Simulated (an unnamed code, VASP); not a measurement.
**One calculation of Li2O, two programs**

```xyz
3
Lattice="0.0000 2.3129 2.3129 2.3129 0.0000 2.3129 2.3129 2.3129 0.0000" Properties=species:S:1:pos:R:3 pbc="T T T"
Li    1.1565    1.0235    1.0767
Li    3.4694    3.3364    3.3896
O     0.0000    0.1154    0.0692
```

Change from the starting cell: mode 5 frozen in at -0.133 Å and mode 6 at -0.080 Å (largest displacements).

Alike in both runs: task single point; functional PBE; k mesh 8 × 8 × 8; occupations gaussian, width 0.05 eV; no spin polarisation.

|  | VASP | unnamed code |
| --- | --- | --- |
| version | VASP 6.6.1 | unnamed code |
| potentials or method | VASP PAW PBE potentials, release 64 (Li_sv, O), cutoff 750 eV | scalar-relativistic, plane waves, PAW |
| valence electrons in the cell | 12 | 12 |

The unnamed code gave:

```
gap on the k mesh at the Fermi level (eV)                     : 4.81
least direct gap on the mesh (eV)                             : 5.08
pressure (GPa)                                                : 4.3
traceless stress, the component that is largest in VASP (GPa) : 3.62
rms of the force components (eV/Å)                            : 0.685
```

Which values does VASP return?

gap on the k mesh at the Fermi level (eV): 4.80; least direct gap on the mesh (eV): 5.08; pressure (GPa): 4.2; traceless stress, the component that is largest in VASP (GPa): 3.81; rms of the force components (eV/Å): 0.713.

Atom by atom the forces differ by 0.029 eV/Å (rms over components). The functional is the same, so the differences come from potentials, cutoffs and numerics.

Cost of the runs:

|  | VASP | unnamed code |
| --- | --- | --- |
| wall time | not given | 3.3 s |
| run on | 1 core | 1 thread |
| processor | Intel Xeon 8259CL | Arm Neoverse V2 |
| launch command | `mpirun -np 1 vasp_std > vasp.out` | `dft run input.yaml --threads 1 --pin off --max-ram 2048MiB --backend cpu --events-out ev --progress --plain --runs-dir out` |

Each run was timed once on a shared host, so it is rough. A run may also have computed things that aren't shown. The unnamed code was a development build. These times show the scale of the cost.
